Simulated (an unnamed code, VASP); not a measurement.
# Two plane-wave programs on GeSO

Contents of INCAR:

```
PREC     = Accurate       # precision mode
ENCUT    = 520            # plane-wave cutoff, eV
EDIFF    = 1E-6           # SCF threshold, eV
ISMEAR   = -1             # smearing method
SIGMA    = 0.02           # smearing width, eV
LREAL    = F              # projectors in reciprocal space
LASPH    = T              # aspherical terms in the spheres
NELM     = 80             # most SCF steps
ALGO     = Normal         # electronic algorithm
ISIF     = 2              # what is computed and relaxed
LWAVE    = F              # write WAVECAR
LCHARG   = F              # write CHGCAR
LDIPOL   = T            
IDIPOL   = 3            
DIPOL    = 0.5 0.5 0.314
GGA      = PE             # functional
NBANDS   = 20             # bands
```

The input KPOINTS:

```
Automatic mesh
0
Gamma
  12 12 1
```

File POSCAR:

```
GeSO
1.0
    3.1581355834      0.0000000000      0.0000000000
   -1.5790677917      2.7350256438      0.0000000000
    0.0000000000      0.0000000000     28.6526853976
Ge O S
1 1 1
Direct
    0.0000000000      0.0000000000      0.3200238484
    0.3333333333      0.6666666667      0.3516694104
    0.6666666667      0.3333333333      0.2706267934
```

Input for the unnamed code:

```yaml
crystal:
  lattice:
    - [3.1581355834, 0.0, 0.0]
    - [-1.5790677917, 2.7350256438, 0.0]
    - [0.0, 0.0, 28.6526853976]
  atoms:
    - { symbol: Ge, position: [0.0, 0.0, 0.3200238484] }
    - { symbol: O, position: [0.3333333333, 0.6666666667, 0.3516694104] }
    - { symbol: S, position: [0.6666666667, 0.3333333333, 0.2706267934] }
  periodic: [true, true, false]
kpoints:
  mp_grid: { grid: [12, 12, 1] }
  band_path:
    path: [[0.0, 0.0, 0.0], [0.5, 0.0, 0.0], [0.3333333333, 0.3333333333, 0.0]]
    npoints: 1
hamiltonian:
  xc: pbe
scf:
  occupations: { method: fermi_dirac, width: 0.02 }
  n_extra_bands: 4
output:
  forces: true
  stress: true
  eigenvalues: true
```

Alike in both runs: task single point; functional PBE; k mesh 12 × 12 × 1; occupations fermi-dirac, width 0.02 eV; no spin polarisation.

|  | VASP | unnamed code |
| --- | --- | --- |
| version | VASP 6.6.1 | unnamed code |
| potentials or method | VASP PAW PBE potentials, release 64 (Ge_d, O, S) | plane waves, PAW |
| plane-wave cutoff (eV) | 520 | 420 |
| valence electrons in the cell | 26 | 26 |

```tsv
	VASP	unnamed code	unnamed code less VASP
rms of the force components (eV/Å)	0.212	0.212	-0.0004
```

Atom by atom the forces differ by 0.024 eV/Å (rms over components).

Run times:

- unnamed code: 20 s of wall time on 4 threads of an Intel Xeon at 2.5 GHz (Skylake/Cascade Lake), started by `dft run input.yaml --threads 4 --pin off --max-ram 5529MiB --backend cpu --events-out ev --progress --plain --runs-dir out`.

Each run was timed once on a host shared with other jobs, which can slow it. A time includes anything else that the run computed. The unnamed code was a development build.
